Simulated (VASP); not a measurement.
# Fe (Im-3m) in VASP: notebook

Runs on Fe. Level: BLYP. Tasks: single point, relaxation of cell and atoms.

Program: VASP 6.6.1. These are calculated values, not measurements. Logs are shortened: lines on timing, memory, paths and dates and some standing lists are left out, and cuts for length are marked.

## (1) The cell of the first run

It takes space group Im-3m (No. 229, cubic). Conventional cell: a = 2.799 Å, b = 2.799 Å, c = 2.799 Å, α = 90.00°, β = 90.00°, γ = 90.00°. Fe (site symmetry m-3m) has 14 Fe at 2.42 to 2.80 Å within 3.2 Å.

## (2) Single point, BLYP

INCAR

```
SYSTEM = Fe
AGGAC = 1.0
AGGAX = 1.0
ALDAC = 0.0
ALDAX = 1.0
ALGO = Normal
EDIFF = 1E-6
ENCUT = 520
GGA = B5
ISIF = 2
ISMEAR = -1
LASPH = .True.
LCHARG = .False.
LREAL = .False.
LWAVE = .False.
NBANDS = 10
NELM = 100
PREC = Accurate
SIGMA = 0.1
```

KPOINTS

```
k-points
0
Gamma
  15 15 15
  0 0 0
```

POSCAR

```
Fe
1.0
   -1.3997115493      1.3997115493      1.3997115493
    1.3997115493     -1.3997115493      1.3997115493
    1.3997115493      1.3997115493     -1.3997115493
Fe
1
Direct
    0.0000000000      0.0000000000      0.0000000000
```

Potentials or basis: VASP PAW PBE potentials, release 64 (Fe).

Started as:

```bash
$ cat potpaw_PBE.64/Fe/POTCAR > POTCAR
$ mpirun -np 1 vasp_std > vasp.out
```

OUTCAR:

```text
SYSTEM = Fe
   EDIFF = 1E-6
   ENCUT = 520
   GGA = B5
   ISIF = 2
   ISMEAR = -1
   LASPH = .True.
   LREAL = .False.
   NELM = 100
   PREC = Accurate

 ion  position               nearest neighbor table
   1  0.000  0.000  0.000-

  LATTYP: Found a body centered cubic cell.
 ALAT       =     2.7994230986

  Lattice vectors:

 A1 = (  -1.3997115493,   1.3997115493,   1.3997115493)
 A2 = (   1.3997115493,  -1.3997115493,   1.3997115493)
 A3 = (   1.3997115493,   1.3997115493,  -1.3997115493)

Analysis of symmetry for initial positions (statically):
=====================================================================
 Subroutine PRICEL returns:
 Original cell was already a primitive cell.

 Routine SETGRP: Setting up the symmetry group for a
 body centered cubic supercell.

 Subroutine GETGRP returns: Found 48 space group operations
 (whereof 48 operations were pure point group operations)
 out of a pool of 48 trial point group operations.

The static configuration has the point symmetry O_h .

Analysis of symmetry for dynamics (positions and initial velocities):
=====================================================================
 Subroutine PRICEL returns:
 Original cell was already a primitive cell.

 Routine SETGRP: Setting up the symmetry group for a
 body centered cubic supercell.

 Subroutine GETGRP returns: Found 48 space group operations
 (whereof 48 operations were pure point group operations)
 out of a pool of 48 trial point group operations.

The dynamic configuration has the point symmetry O_h .

 Subroutine INISYM returns: Found 48 space group operations
 (whereof 48 operations are pure point group operations),
 and found     1 'primitive' translations

----------------------------------------------------------------------------------------

                                     Primitive cell

  volume of cell :      10.9692

  direct lattice vectors                    reciprocal lattice vectors
    -1.399711549  1.399711549  1.399711549     0.000000000  0.357216457  0.357216457
     1.399711549 -1.399711549  1.399711549     0.357216457  0.000000000  0.357216457
     1.399711549  1.399711549 -1.399711549     0.357216457  0.357216457  0.000000000

  length of vectors
     2.424371519  2.424371519  2.424371519     0.505180358  0.505180358  0.505180358

  position of ions in fractional coordinates (direct lattice)
     0.000000000  0.000000000  0.000000000
[... 79 lines left out ...]
   NSW    =      0    number of steps for IOM
   IBRION =     -1    ionic relax: 0-MD 1-quasi-New 2-CG
   NFREE  =      0    steps in history (QN), initial steepest desc. (CG)
   ISIF   =      2    stress and relaxation
   ISYM   =      2    0-nonsym 1-usesym 2-fastsym
   POTIM  = 0.5000    time-step for ionic-motion
   TEBEG  =    0.0;   TEEND  =   0.0 temperature during run
   PSTRESS=    0.0 pullay stress
   NELECT =       8.0000    total number of electrons
   NUPDOWN=      -1.0000    fix difference up-down
   EMIN   =  10.00;   EMAX   =-10.00  energy-range for DOS
   EFERMI =   0.00;   METHOD = LEGACY
   ISMEAR =    -1;   SIGMA  =   0.10  broadening in eV -4-tet -1-fermi 0-gaus
   EFERMI_NEDOS =   21; number of points for ismear=-14 and -15
   IALGO  =     38    algorithm
   IMIX   =      4    mixing-type and parameters
     AMIX     =   0.40;   BMIX     =  1.00
     AMIX_MAG =   1.60;   BMIX_MAG =  1.00
  volume/ion in A,a.u.               =      10.97        74.02
  Fermi-wavevector in a.u.,A,eV,Ry     =   1.473600  2.784700 29.545010  2.171497
  Thomas-Fermi vector in A             =   2.588473
   LORBIT       =      0    0 simple, 1 ext, 2 COOP (PROOUT), +10 PAW based schemes
   GGA     = B5    functional components
   LHFCALC =     F    Hartree Fock is set to
   AEXX    =    0.0000 exact exchange contribution
   IVDW    =     0    specifies the selected vdW correction
   LEPSILON=     F    determine dielectric tensor
   LRPA    =     F    only Hartree local field effects (RPA)
 non-spin polarized calculation
  energy-cutoff  :      520.00
  volume of cell :       10.97
 maximum number of plane-waves:       321
 NGX is ok and might be reduce to    18

 number of electron       8.0000006 magnetization

 Free energy of the ion-electron system (eV)
  ---------------------------------------------------
  ext. energy  EPLUGINS =         0.00000000
  ---------------------------------------------------
  free energy    TOTEN  =        -6.74456150 eV

  energy without entropy =       -6.63383183  energy(sigma->0) =       -6.68919667

 E-fermi :   6.7251     XC(G=0): -12.7373

 val. band max:        6.7219904294   @ k =   0.0667   0.0667   0.0000
 cond. band min:       6.7359106811   @ k =   0.2000   0.1333   0.1333
 fundamental gap:      0.0139202517
 Fermi energy:         6.7250927556

 k-point     1 :       0.0000    0.0000    0.0000
  band No.  band energies     occupation
      1      -1.7138      2.00000
      2       5.0248      2.00000
      3       5.0248      2.00000
      4       5.0248      2.00000
      5       6.6989      1.13000
      6       6.6989      1.12999
      7      32.2764      0.00000
      8      32.2764      0.00000
      9      32.2764      0.00000
     10      37.7632      0.00000
[... 287 lines left out ...]
 k-point    24 :       0.4000    0.2000    0.0000
  band No.  band energies     occupation
      1       2.9180      2.00000
      2       3.9183      2.00000
      3       5.0132      2.00000
      4       6.6419      1.39338
      5       7.1426      0.03029
      6      11.2562      0.00000
      7      15.0758      0.00000
      8      20.1611      0.00000
      9      26.6775      0.00000
     10      33.7785      0.00000

 [... further k-points ...]

------------------------ aborting loop because EDIFF is reached ----------------------------------------

  FORCE on cell =-STRESS in cart. coord.  units (eV):
  Direction    XX          YY          ZZ          XY          YZ          ZX
  --------------------------------------------------------------------------------------
  -------------------------------------------------------------------------------------
  Total        0.0080236      0.0080236      0.0080236      0.0000000      0.0000000      0.0000000
  in kB        1.1719332      1.1719332      1.1719332      0.0000000      0.0000000      0.0000000
  external PRESSURE =       1.1719332 kB  Pullay stress =       0.0000000 kB

 VOLUME and BASIS-vectors are now :
 -----------------------------------------------------------------------------
  energy-cutoff  :      520.00
  volume of cell :       10.97
      direct lattice vectors                 reciprocal lattice vectors
    -1.399711549  1.399711549  1.399711549     0.000000000  0.357216457  0.357216457
     1.399711549 -1.399711549  1.399711549     0.357216457  0.000000000  0.357216457
     1.399711549  1.399711549 -1.399711549     0.357216457  0.357216457  0.000000000

 POSITION                                       TOTAL-FORCE (eV/Angst)
 -----------------------------------------------------------------------------------
      0.00000      0.00000      0.00000         0.000000     -0.000000      0.000000
 -----------------------------------------------------------------------------------
    total drift:                                0.000000     -0.000000      0.000000

  FREE ENERGIE OF THE ION-ELECTRON SYSTEM (eV)
  ---------------------------------------------------
  free  energy   TOTEN  =        -6.7445614974 eV

  energy  without entropy=       -6.6338318326  energy(sigma->0) =       -6.68919667
```

Wall time 17 s (1 thread of AMD EPYC 7R13, shared host); peak memory 0.1 GiB.

Results:

| Property | Result |
| --- | --- |
| Free energy | -6.7446 eV |
| Pressure | 0.1 GPa |
| Band gap on the k mesh | zero (band 4 reaches 7.61 eV, above the bottom of band 5 at 5.84 eV) |

Caveat: the PAW data sets were made with another functional, which shifts forces and pressure a little; the run has no spin polarisation.

## (3) Relaxation of cell and atoms, BLYP

This run uses another cell than the first one, of 11.78 Å³/atom, 1.074 times its volume.

INCAR

```
AGGAC = 1.0 ; AGGAX = 1.0
ALDAC = 0.0 ; ALDAX = 1.0
ALGO = Normal ; EDIFF = 1E-7
EDIFFG = -0.01 ; ENCUT = 600
GGA = B5 ; IBRION = 2
ISIF = 3 ; ISMEAR = -1
LASPH = True ; LCHARG = False
LREAL = False ; LWAVE = False
NELM = 100 ; NSW = 80
PREC = Accurate ; SIGMA = 0.1
```

KPOINTS

```
k-points
0
Gamma
  15 15 15
```

POSCAR

```
Fe
1.0
   -1.4332500000      1.4332500000      1.4332500000
    1.4332500000     -1.4332500000      1.4332500000
    1.4332500000      1.4332500000     -1.4332500000
Fe
1
Direct
    0.0000000000      0.0000000000      0.0000000000
```

Potentials or basis: VASP PAW PBE potentials, release 64 (Fe).

Started as:

```bash
$ cat potpaw_PBE.64/Fe/POTCAR > POTCAR
$ mpirun -np 1 vasp_std > vasp.out
```

It took 58 s on 1 thread of AMD EPYC 7R13, shared host; peak memory 0.11 GiB.

Results (log left out):

| Property | Result |
| --- | --- |
| Free energy | -6.7451 eV |
| Relaxed volume | 10.97 Å³/atom |
| Relaxed cell | a = 2.424 Å, b = 2.424 Å, c = 2.424 Å, α = 109.47°, β = 109.47°, γ = 109.47° |
| Space group after relaxing (to 0.05 Å) | Im-3m (No. 229) |
| Energy gained by relaxing | 37.5 meV/atom |
| Ionic steps | 4 |
| Pressure after relaxing | 0.0 GPa |
| Band gap on the k mesh | zero (band 4 reaches 7.61 eV, above the bottom of band 5 at 5.84 eV) |

Step by step:
| step | energy change (eV) | largest force (eV/Å) | pressure (GPa) | volume (Å³) |
| --- | --- | --- | --- | --- |
| 1 | 0.0000 | 0.0000 | -13.88 | 11.78 |
| 2 | 0.0178 | 0.0000 | 22.57 | 10.12 |
| 3 | -0.0375 | 0.0000 | -0.28 | 10.98 |
| 4 | -0.0375 | 0.0000 | 0.04 | 10.97 |

Final structure:
```
CELL_PARAMETERS angstrom
-1.39963 1.39963 1.39963
1.39963 -1.39963 1.39963
1.39963 1.39963 -1.39963
ATOMIC_POSITIONS crystal
Fe 0.00000 0.00000 0.00000
```

Levels at points of the mesh, in eV from the Fermi level:
```
           k point  band 2  band 3  band 4  band 5  band 6  band 7
(0.00, 0.00, 0.00)   -1.70   -1.70   -1.70   -0.03   -0.03   25.55
```

Caveat: the PAW data sets were made with another functional, which shifts forces and pressure a little; the run has no spin polarisation.

## (4) Single point, BLYP, collinear spin, ferromagnetic start

This run uses another cell than the first one, of 11.88 Å³/atom, 1.083 times its volume.

INCAR

```
PREC = Accurate
ENCUT = 520
EDIFF = 1E-6
ISMEAR = -1
SIGMA = 0.05
LREAL = F
LASPH = T
NELM = 150
ALGO = Normal
ISIF = 2
LWAVE = F
LCHARG = F
ISPIN = 2
MAGMOM = 2.5
LORBIT = 11
LMAXMIX = 4
GGA = B5
ALDAX = 1.0
AGGAX = 1.0
AGGAC = 1.0
ALDAC = 0.0
NBANDS = 14
```

KPOINTS

```
Automatic mesh
0
Gamma
  15 15 15
```

POSCAR

```
Fe
1.0
   -1.4374723438      1.4374723438      1.4374723438
    1.4374723438     -1.4374723438      1.4374723438
    1.4374723438      1.4374723438     -1.4374723438
Fe
1
Direct
    0.0000000000      0.0000000000      0.0000000000
```

Started as:

```bash
$ cat potpaw_PBE.64/Fe/POTCAR > POTCAR
$ mpirun -np 1 vasp_std > vasp.out
```

Wall time 18 s (1 thread of Intel Xeon 6975P-C (Granite Rapids), shared host); peak memory 0.15 GiB.

The run converged. Its results:

- Free energy: -7.1851 eV
- Pressure: 0.3 GPa
- Net moment: 2.25 μB per cell
- Site moments: Fe +2.25 μB
- Valence electrons inside the program's atomic spheres: Fe 7.22

Levels at points of the mesh, in eV from the Fermi level:
Spin up:
```csv
k point,band 2,band 3,band 4,band 5,band 6,band 7,band 8,band 9
"(0.00, 0.00, 0.00)",-2.23,-2.23,-2.23,-1.07,-1.07,24.85,24.85,24.85
```
Spin down:
| k point | band 1 | band 2 | band 3 | band 4 | band 5 | band 6 | band 7 | band 8 |
| --- | --- | --- | --- | --- | --- | --- | --- | --- |
| (0.00, 0.00, 0.00) | -7.86 | -0.35 | -0.35 | -0.35 | 1.62 | 1.62 | 24.63 | 24.63 |

Caveat: the PAW data sets were made with another functional, which shifts forces and pressure a little.

## (5) Single point, BLYP, collinear spin, antiferromagnetic start

This run uses another cell than the first one: it holds 2 atoms, not 1.

INCAR

```
PREC = Accurate ; ENCUT = 520
EDIFF = 1E-6 ; ISMEAR = -1
SIGMA = 0.05 ; LREAL = F
LASPH = T ; NELM = 150
ALGO = Normal ; ISIF = 2
LWAVE = F ; LCHARG = F
ISPIN = 2 ; MAGMOM = 2.5 -2.5
LORBIT = 11 ; LMAXMIX = 4
GGA = B5 ; ALDAX = 1.0
AGGAX = 1.0 ; AGGAC = 1.0
ALDAC = 0.0 ; NBANDS = 19
```

KPOINTS

```
Automatic mesh
0
Gamma
  11 11 11
```

POSCAR

```
Fe
1.0
    2.8389615403      0.0000000000      0.0000000000
    0.0000000000      2.8389615403      0.0000000000
    0.0000000000      0.0000000000      2.8389615403
Fe
2
Direct
    0.0000000000      0.0000000000      0.0000000000
    0.5000000000      0.5000000000      0.5000000000
```

Started as:

```bash
$ cat potpaw_PBE.64/Fe/POTCAR > POTCAR
$ mpirun -np 1 vasp_std > vasp.out
```

Wall time 21 s (1 thread of Intel Xeon 6975P-C (Granite Rapids), shared host); peak memory 0.17 GiB.

The run converged. Its results:

```yaml
Free_energy: -13.5106 eV
Pressure: 0.1 GPa
Band_gap_on_the_k_mesh: zero (filled and empty bands overlap)
Net_moment: 0.00 μB per cell
Site_moments: Fe +1.38, -1.38 μB
Valence_electrons_inside_the_program's_atomic_spheres: Fe 7.30
```

Levels at points of the mesh, in eV from the Fermi level:
Spin up:
```tsv
k point	band 5	band 6	band 7	band 8	band 9	band 10	band 11	band 12
(0.00, 0.00, 0.00)	-1.76	-1.76	0.08	0.08	0.97	0.97	0.97	9.92
```
Spin down:
```tsv
k point	band 5	band 6	band 7	band 8	band 9	band 10	band 11	band 12
(0.00, 0.00, 0.00)	-1.76	-1.76	0.08	0.08	0.97	0.97	0.97	9.92
```

Caveat: the PAW data sets were made with another functional, which shifts forces and pressure a little.

(Part 1 of 2 ends here.)
